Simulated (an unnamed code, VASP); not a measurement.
One calculation of Cu3Sn, two programs

The input INCAR:

```
SYSTEM = Cu3Sn
ALGO = Normal
EDIFF = 1E-6
EDIFFG = -0.002
ENCUT = 600
IBRION = 2
ISIF = 3
ISMEAR = 0
LASPH = .TRUE.
LCHARG = .FALSE.
LREAL = .FALSE.
LWAVE = .FALSE.
NELM = 100
NSW = 100
PREC = Accurate
SIGMA = 0.1
```

The input KPOINTS:

```
k-points
0
G
  9 9 8
  0 0 0
```

Contents of POSCAR:

```
Cu3Sn
1.0
    5.5067939600      0.0000000000      0.0000000000
   -2.7533969800      4.7690234600      0.0000000000
    0.0000000000      0.0000000000      4.2726883800
Cu Sn
6 2
Direct
    0.1557728600      0.8442271400      0.7500000000
    0.3115457200      0.1557728600      0.2500000000
    0.8442271400      0.6884542800      0.2500000000
    0.1557728600      0.3115457200      0.7500000000
    0.6884542800      0.8442271400      0.7500000000
    0.8442271400      0.1557728600      0.2500000000
    0.3333333300      0.6666666700      0.2500000000
    0.6666666700      0.3333333300      0.7500000000
```

Input for the unnamed code:

```yaml
crystal:
  lattice:
    - [5.50679396, 0.0, 0.0]
    - [-2.75339698, 4.76902346, 0.0]
    - [0.0, 0.0, 4.27268838]
  atoms:
    - { symbol: Cu, position: [0.15577286, 0.84422714, 0.75] }
    - { symbol: Cu, position: [0.31154572, 0.15577286, 0.25] }
    - { symbol: Cu, position: [0.84422714, 0.68845428, 0.25] }
    - { symbol: Cu, position: [0.15577286, 0.31154572, 0.75] }
    - { symbol: Cu, position: [0.68845428, 0.84422714, 0.75] }
    - { symbol: Cu, position: [0.84422714, 0.15577286, 0.25] }
    - { symbol: Sn, position: [0.33333333, 0.66666667, 0.25] }
    - { symbol: Sn, position: [0.66666667, 0.33333333, 0.75] }
basis:
  ecutwfc: 420
kpoints:
  mp_grid: { grid: [9, 9, 8] }
hamiltonian:
  xc: lda
  pseudopotentials: { kind: paw, paw: { folder: soft_1 } }
scf:
  occupations: { method: gaussian, width: 0.1 }
output:
  forces: true
  stress: true
  eigenvalues: true
relax:
  adjacent_minimum: "off"
  f_tol: 0.002
  max_steps: 80
  cell: { stress_tol: 0.02 }
```

Alike in both runs: task relaxation of cell and atoms; functional LDA; k mesh 9 × 9 × 8; occupations gaussian, width 0.1 eV; no spin polarisation.

|  | VASP | unnamed code |
| --- | --- | --- |
| version | VASP 6.6.1 | unnamed code |
| potentials or method | VASP PAW LDA potentials, release 64 (Cu, Sn_d) | scalar-relativistic, plane waves, PAW |
| plane-wave cutoff (eV) | 600 | 420 |
| valence electrons in the cell | 94 | 142 |

|  | VASP | unnamed code | unnamed code less VASP |
| --- | --- | --- | --- |
| gap on the k mesh at the Fermi level, each at its own relaxed structure (eV) | none | none | - |
| relaxed volume (Å³/atom) | 13.41 | 13.35 | -0.057 |
| relaxed length of the cell vector where the two differ most in proportion (Å) | 4.201 | 4.193 | -0.0085 |

The unnamed code warns that its potentials were made for another functional, while VASP's fit it. LDA's correlation is that of Perdew and Zunger in VASP and of Perdew and Wang (1992) in the unnamed code. A gap of «none» marks a metal or a gap that the smearing closes. VASP's potentials hold 94 valence electrons a cell and the unnamed code's 142, so a difference there can come from the potentials and not from the codes.

Run times:

- unnamed code: 89 s of wall time on 4 threads of an AMD EPYC 7R43 (Zen 3), started by `dft run input.yaml --threads 4 --pin off --max-ram 10240MiB --backend cpu --events-out ev --progress --plain --runs-dir out`.

Each run was timed once on a host shared with other jobs, which can slow it. The unnamed code's time covers its whole relaxation, of 7 steps. The unnamed code was a development build. These times show the scale of the cost.
